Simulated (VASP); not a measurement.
Write the native input for VASP 6.6.1 that does the following.

```yaml
Task: single point
Functional: PBEsol
Potentials_or_basis: VASP PAW PBE potentials, release 64 (Mn_pv)
Cutoff: 520 eV
k_mesh: 6 × 6 × 6
Occupations: gaussian, width 0.1 eV
Spin: no spin polarisation
Dipole_correction: no
Further_INCAR_settings: ALGO = Normal; EDIFF = 1e-06; NBANDS = 34
```

The structure of Mn lies in POSCAR:

```
Mn
1.0
    2.0978833860     -4.0684783189      0.0000000000
    2.0978833860      4.0684783189      0.0000000000
    0.0000000000      0.0000000000      2.5557016306
Mn
4
Direct
    0.6170612858      0.3829387142      0.5004719817
    0.1170612858      0.8829387142      0.9995280183
    0.3829387142      0.6170612858      0.4995280183
    0.8829387142      0.1170612858      0.0004719817
```

The input as run:

INCAR

```
SYSTEM = Mn
PREC = Accurate
ENCUT = 520
EDIFF = 1E-6
ISMEAR = 0
SIGMA = 0.1
LREAL = .FALSE.
LASPH = .TRUE.
NELM = 100
ALGO = Normal
ISIF = 2
LWAVE = .FALSE.
LCHARG = .FALSE.
GGA = PS
NBANDS = 34
```

KPOINTS

```
Automatic mesh
0
G
  6 6 6
  0 0 0
```

Potentials or basis: VASP PAW PBE potentials, release 64 (Mn_pv).

Launch:

```bash
$ cat potpaw_PBE.64/Mn_pv/POTCAR > POTCAR
$ mpirun -np 1 vasp_std > vasp.out
```

Results of the run:

- Pressure: 3.4 GPa
- Largest force: 0.799 eV/Å
- Band gap on the k mesh: zero (bands 26 and 27 overlap by 1.35 eV)

Caveat: the k points lie up to 0.41 Å⁻¹ apart, too coarse for converged energies and pressures of a metal; atoms lie so close that the PAW spheres overlap strongly, which falsifies energies and pressures; the PAW data sets were made with another functional, which shifts forces and pressure a little; the run has no spin polarisation.

Run time: 70 s on 1 thread of Intel Xeon 8259CL (shared host), peak memory 0.2 GiB.
